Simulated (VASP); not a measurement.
# Mo in VASP: single point with LDA

Aim: the single point of Mo with LDA.

Program: VASP 6.6.1. These are calculated values, not measurements. Logs are shortened: lines on timing, memory, paths and dates and some standing lists are left out, and cuts for length are marked.

## 1. The cell of the first run

The cell holds a slab with vacuum, 4 atoms: a = 3.013 Å, b = 3.013 Å, c = 25.474 Å, α = 90.00°, β = 90.00°, γ = 90.00°.

## 2. Single point, LDA

Input file INCAR:

```
ALGO     = Normal         # electronic algorithm
DIPOL    = 0.5 0.5 0.656
EDIFF    = 1E-6           # SCF threshold, eV
ENCUT    = 400            # plane-wave cutoff, eV
GGA_COMPAT= F            
IDIPOL   = 3            
ISIF     = 2              # what is computed and relaxed
ISMEAR   = 1              # smearing method
LASPH    = T              # aspherical terms in the spheres
LCHARG   = F              # write CHGCAR
LDIPOL   = T            
LREAL    = F              # projectors in reciprocal space
LWAVE    = F              # write WAVECAR
NBANDS   = 36             # bands
NELM     = 120            # most SCF steps
NELMDL   = -8           
PREC     = Accurate       # precision mode
SIGMA    = 0.1            # smearing width, eV
```

Input file KPOINTS:

```
k-points
0
Gamma
  12 12 1
```

Input file POSCAR:

```
Mo
1.0
    3.0128266352      0.0000000000      0.0000000000
    0.0000000000      3.0128266352      0.0000000000
    0.0000000000      0.0000000000     25.4736106834
Mo
4
Direct
    0.0000000000      0.0000000000      0.5661919754
    0.5000000000      0.5000000000      0.6239007763
    1.0000000000      0.0000000000      0.6892295467
    0.5000000000      0.5000000000      0.7455198580
```

Potentials or basis: VASP PAW LDA potentials, release 64 (Mo_sv).

Started as:

```
$ cat potpaw_LDA.64/Mo_sv/POTCAR > POTCAR
$ mpirun -np 1 vasp_std > vasp.out
```

OUTCAR:

```text
EDIFF = 1E-6
   ENCUT = 400
   ISIF = 2
   ISMEAR = 1
   LASPH = T
   LREAL = F
   NELM = 120
   NELMDL = -8
   PREC = Accurate

 ion  position               nearest neighbor table
   1  0.000  0.000  0.566-   2 2.59   2 2.59   2 2.59   2 2.59   3 3.13
   2  0.500  0.500  0.624-   1 2.59   1 2.59   1 2.59   1 2.59   3 2.70   3 2.70   3 2.70   3 2.70
                             4 3.10
   3  0.000  0.000  0.689-   4 2.57   4 2.57   4 2.57   4 2.57   2 2.70   2 2.70   2 2.70   2 2.70
                             1 3.13
   4  0.500  0.500  0.746-   3 2.57   3 2.57   3 2.57   3 2.57   2 3.10

  LATTYP: Found a simple tetragonal cell.
 ALAT       =     3.0128266352
 C/A-ratio  =     8.4550535984

  Lattice vectors:

 A1 = (   3.0128266352,   0.0000000000,   0.0000000000)
 A2 = (   0.0000000000,   3.0128266352,   0.0000000000)
 A3 = (   0.0000000000,   0.0000000000,  25.4736106834)

Analysis of symmetry for initial positions (statically):
=====================================================================
 Subroutine PRICEL returns:
 Original cell was already a primitive cell.

 Routine SETGRP: Setting up the symmetry group for a
 simple tetragonal supercell.

 Subroutine GETGRP returns: Found  8 space group operations
 (whereof  8 operations were pure point group operations)
 out of a pool of 16 trial point group operations.

The static configuration has the point symmetry C_4v.

Analysis of symmetry for dynamics (positions and initial velocities):
=====================================================================
 Subroutine PRICEL returns:
 Original cell was already a primitive cell.

 Routine SETGRP: Setting up the symmetry group for a
 simple tetragonal supercell.

 Subroutine GETGRP returns: Found  8 space group operations
 (whereof  8 operations were pure point group operations)
 out of a pool of 16 trial point group operations.

The dynamic configuration has the point symmetry C_4v.

 Subroutine INISYM returns: Found  8 space group operations
 (whereof  8 operations are pure point group operations),
 and found     1 'primitive' translations

----------------------------------------------------------------------------------------

                                     Primitive cell

  volume of cell :     231.2271

  direct lattice vectors                    reciprocal lattice vectors
     3.012826635  0.000000000  0.000000000     0.331914219  0.000000000  0.000000000
     0.000000000  3.012826635  0.000000000     0.000000000  0.331914219  0.000000000
     0.000000000  0.000000000 25.473610683     0.000000000  0.000000000  0.039256312

  length of vectors
     3.012826635  3.012826635 25.473610683     0.331914219  0.331914219  0.039256312

  position of ions in fractional coordinates (direct lattice)
     0.000000000  0.000000000  0.566191975
     0.500000000  0.500000000  0.623900776
     0.000000000  0.000000000  0.689229547
     0.500000000  0.500000000  0.745519858

  ion indices of the primitive-cell ions
   primitive index   ion index
                 1           1
                 2           2
                 3           3
                 4           4

----------------------------------------------------------------------------------------

 KPOINTS: k-points

Automatic generation of k-mesh.
 Grid dimensions read from file:
 generate k-points for:   12   12    1

 Generating k-lattice:

  Cartesian coordinates                     Fractional coordinates (reciprocal lattice)
     0.027659518  0.000000000  0.000000000     0.083333333  0.000000000  0.000000000
     0.000000000  0.027659518  0.000000000     0.000000000  0.083333333  0.000000000
     0.000000000  0.000000000  0.039256312     0.000000000  0.000000000  1.000000000

  Length of vectors
     0.027659518  0.027659518  0.039256312

  Shift w.r.t. Gamma in fractional coordinates (k-lattice)
     0.000000000  0.000000000  0.000000000

 Subroutine IBZKPT returns following result:
 ===========================================

 Found     28 irreducible k-points:

 Following reciprocal coordinates:
            Coordinates               Weight
  0.000000  0.000000  0.000000      1.000000
  0.083333  0.000000  0.000000      4.000000
  0.166667  0.000000  0.000000      4.000000
  0.250000  0.000000  0.000000      4.000000
  0.333333  0.000000  0.000000      4.000000
  0.416667  0.000000  0.000000      4.000000
[... 16 lines left out ...]
  0.333333  0.333333  0.000000      4.000000
  0.416667  0.333333  0.000000      8.000000
 [... further k-points ...]
   k-points           NKPTS =     28   k-points in BZ     NKDIM =     28   number of bands    NBANDS=     36
   number of dos      NEDOS =    301   number of ions     NIONS =      4
   total plane-waves  NPLWV =  67200
   dimension x,y,z NGX =    20 NGY =   20 NGZ =  168
   dimension x,y,z NGXF=    40 NGYF=   40 NGZF=  336
   ions per type =               4
   NGX,Y,Z   is equivalent  to a cutoff of  11.04, 11.04, 10.96 a.u.
   NGXF,Y,Z  is equivalent  to a cutoff of  22.07, 22.07, 21.93 a.u.
 SYSTEM =  unknown system
   PREC   = accura    normal or accurate (medium, high low for compatibility)
   ISTART =      0    job   : 0-new  1-cont  2-samecut
   ICHARG =      2    charge: 1-file 2-atom 10-const
   ISPIN  =      1    spin polarized calculation?
   LNONCOLLINEAR =      F non collinear calculations
   LSORBIT =      F    spin-orbit coupling
   LASPH  =      T    aspherical Exc in radial PAW
   ENCUT  =  400.0 eV  29.40 Ry    5.42 a.u.   4.91  4.91 41.54*2*pi/ulx,y,z
   NELM   =    120;   NELMIN=  2; NELMDL= -8     # of ELM steps
   EDIFF  = 0.1E-05   stopping-criterion for ELM
   LREAL  =      F    real-space projection
   EDIFFG = 0.1E-04   stopping-criterion for IOM
   NSW    =      0    number of steps for IOM
   IBRION =     -1    ionic relax: 0-MD 1-quasi-New 2-CG
   NFREE  =      0    steps in history (QN), initial steepest desc. (CG)
   ISIF   =      2    stress and relaxation
   ISYM   =      2    0-nonsym 1-usesym 2-fastsym
   POTIM  = 0.5000    time-step for ionic-motion
   TEBEG  =    0.0;   TEEND  =   0.0 temperature during run
   PSTRESS=    0.0 pullay stress
   NELECT =      56.0000    total number of electrons
   NUPDOWN=      -1.0000    fix difference up-down
   EMIN   =  10.00;   EMAX   =-10.00  energy-range for DOS
   EFERMI =   0.00;   METHOD = LEGACY
   ISMEAR =     1;   SIGMA  =   0.10  broadening in eV -4-tet -1-fermi 0-gaus
   EFERMI_NEDOS =   21; number of points for ismear=-14 and -15
   IALGO  =     38    algorithm
   IMIX   =      4    mixing-type and parameters
     AMIX     =   0.40;   BMIX     =  1.00
     AMIX_MAG =   1.60;   BMIX_MAG =  1.00
  volume/ion in A,a.u.               =      57.81       390.10
  Fermi-wavevector in a.u.,A,eV,Ry     =   1.020449  1.928369 14.167962  1.041316
  Thomas-Fermi vector in A             =   2.154019
   LORBIT       =      0    0 simple, 1 ext, 2 COOP (PROOUT), +10 PAW based schemes
   GGA     = CA    functional components
   LHFCALC =     F    Hartree Fock is set to
   AEXX    =    0.0000 exact exchange contribution
   IVDW    =     0    specifies the selected vdW correction
   LEPSILON=     F    determine dielectric tensor
   LRPA    =     F    only Hartree local field effects (RPA)
 non-spin polarized calculation
 Methfessel and Paxton  Order N= 1 SIGMA  =   0.10
  energy-cutoff  :      400.00
  volume of cell :      231.23
 maximum number of plane-waves:      4238
 NGX is ok and might be reduce to    20

 dipolmoment           0.000000      0.000000      0.000376 electrons x Angstroem

 number of electron      56.0000009 magnetization

 dipolmoment           0.000000      0.000000     -0.000376 electrons x Angstroem

 Free energy of the ion-electron system (eV)
  ---------------------------------------------------
  ext. energy  EPLUGINS =         0.00000000
  ---------------------------------------------------
  free energy    TOTEN  =       -44.17400900 eV

  energy without entropy =      -44.17151836  energy(sigma->0) =      -44.17317879

 E-fermi :   0.2611     XC(G=0):  -4.4714

 val. band max:        0.2602359671   @ k =   0.0833   0.0000   0.0000
 cond. band min:       0.2696458581   @ k =   0.4167   0.1667   0.0000
 fundamental gap:      0.0094098910
 Fermi energy:         0.2611354182

 k-point     1 :       0.0000    0.0000    0.0000
  band No.  band energies     occupation
      1     -60.2980      2.00000
      2     -60.0948      2.00000
      3     -59.7166      2.00000
      4     -59.6504      2.00000
      5     -34.8750      2.00000
      6     -34.6645      2.00000
[... 28 lines left out ...]
     35       2.9200      0.00000
     36       3.4582      0.00000

 k-point     2 :       0.0833    0.0000    0.0000
  band No.  band energies     occupation
      1     -60.2866      2.00000
      2     -60.0880      2.00000
      3     -59.7190      2.00000
      4     -59.6566      2.00000
      5     -34.8873      2.00000
      6     -34.7633      2.00000
[... 28 lines left out ...]
     35       2.6978      0.00000
     36       3.0733      0.00000

 k-point     3 :       0.1667    0.0000    0.0000
  band No.  band energies     occupation
      1     -60.2536      2.00000
      2     -60.0693      2.00000
      3     -59.7262      2.00000
      4     -59.6749      2.00000
      5     -34.9399      2.00000
      6     -34.9000      2.00000
[... 28 lines left out ...]
     35       2.5424      0.00000
     36       2.8814      0.00000

 k-point     4 :       0.2500    0.0000    0.0000
  band No.  band energies     occupation
      1     -60.2031      2.00000
      2     -60.0432      2.00000
      3     -59.7390      2.00000
      4     -59.7029      2.00000
      5     -35.0452      2.00000
      6     -35.0284      2.00000
[... 28 lines left out ...]
     35       2.6337      0.00000
     36       2.9774      0.00000

 k-point     5 :       0.3333    0.0000    0.0000
  band No.  band energies     occupation
      1     -60.1419      2.00000
      2     -60.0180      2.00000
      3     -59.7578      2.00000
      4     -59.7346      2.00000
      5     -35.1551      2.00000
      6     -35.1400      2.00000
[... 655 lines left out ...]
 k-point    22 :       0.5000    0.2500    0.0000
  band No.  band energies     occupation
      1     -60.0129      2.00000
      2     -60.0061      2.00000
      3     -59.7682      2.00000
      4     -59.7510      2.00000
      5     -35.1515      2.00000
      6     -35.1212      2.00000
[... 28 lines left out ...]
     35       3.6561      0.00000
     36       3.6684      0.00000

 k-point    23 :       0.3333    0.3333    0.0000
  band No.  band energies     occupation
      1     -60.0551      2.00000
      2     -59.9861      2.00000
      3     -59.7576      2.00000
      4     -59.7387      2.00000
      5     -35.1261      2.00000
      6     -35.0151      2.00000
[... 28 lines left out ...]
     35       2.8625      0.00000
     36       3.4566      0.00000

 k-point    24 :       0.4167    0.3333    0.0000
  band No.  band energies     occupation
      1     -60.0239      2.00000
      2     -59.9865      2.00000
      3     -59.7584      2.00000
      4     -59.7405      2.00000
      5     -35.1784      2.00000
      6     -35.1109      2.00000
[... 28 lines left out ...]
     35       3.4198      0.00000
     36       3.6052      0.00000

 [... further k-points ...]

------------------------ aborting loop because EDIFF is reached ----------------------------------------

 vacuum level on the upper side and lower side of the slab       (xc-potential included)        -0.011        -0.004

  FORCE on cell =-STRESS in cart. coord.  units (eV):
  Direction    XX          YY          ZZ          XY          YZ          ZX
  --------------------------------------------------------------------------------------
  -------------------------------------------------------------------------------------
  Total        0.5207833      0.5207833     -0.5799887      0.0000000      0.0000000     -0.0000000
  in kB        3.6085180      3.6085180     -4.0187531      0.0000000      0.0000000     -0.0000000
  external PRESSURE =       1.0660943 kB  Pullay stress =       0.0000000 kB

 VOLUME and BASIS-vectors are now :
 -----------------------------------------------------------------------------
  energy-cutoff  :      400.00
  volume of cell :      231.23
      direct lattice vectors                 reciprocal lattice vectors
     3.012826635  0.000000000  0.000000000     0.331914219  0.000000000  0.000000000
     0.000000000  3.012826635  0.000000000     0.000000000  0.331914219  0.000000000
     0.000000000  0.000000000 25.473610683     0.000000000  0.000000000  0.039256312

 POSITION                                       TOTAL-FORCE (eV/Angst)
 -----------------------------------------------------------------------------------
      0.00000      0.00000     14.42295        -0.000000     -0.000000      0.299634
      1.50641      1.50641     15.89301         0.000000      0.000000     -0.377844
      0.00000      0.00000     17.55717         0.000000      0.000000      0.045297
      1.50641      1.50641     18.99108         0.000000      0.000000      0.032913
 -----------------------------------------------------------------------------------
    total drift:                                0.000000     -0.000000      0.000292

  FREE ENERGIE OF THE ION-ELECTRON SYSTEM (eV)
  ---------------------------------------------------
  free  energy   TOTEN  =       -44.1740090015 eV

  energy  without entropy=      -44.1715183618  energy(sigma->0) =      -44.17317879

 vacuum level on the upper side and lower side of the slab         4.495         4.502
```

Run time: 4.9 min. Hardware: 1 thread of Intel Xeon (Emerald Rapids), shared host; peak memory 0.26 GiB.

Results:

| Item | Value |
| --- | --- |
| Free energy | -44.1740 eV |
| Largest force | 0.378 eV/Å |
| Band gap on the k mesh | zero (bands 28 and 29 overlap by 2.37 eV) |

Forces on the atoms (eV/Å):
```
Mo   0.000  0.000  0.300
Mo   0.000  0.000 -0.378
Mo   0.000  0.000  0.045
Mo   0.000  0.000  0.033
```
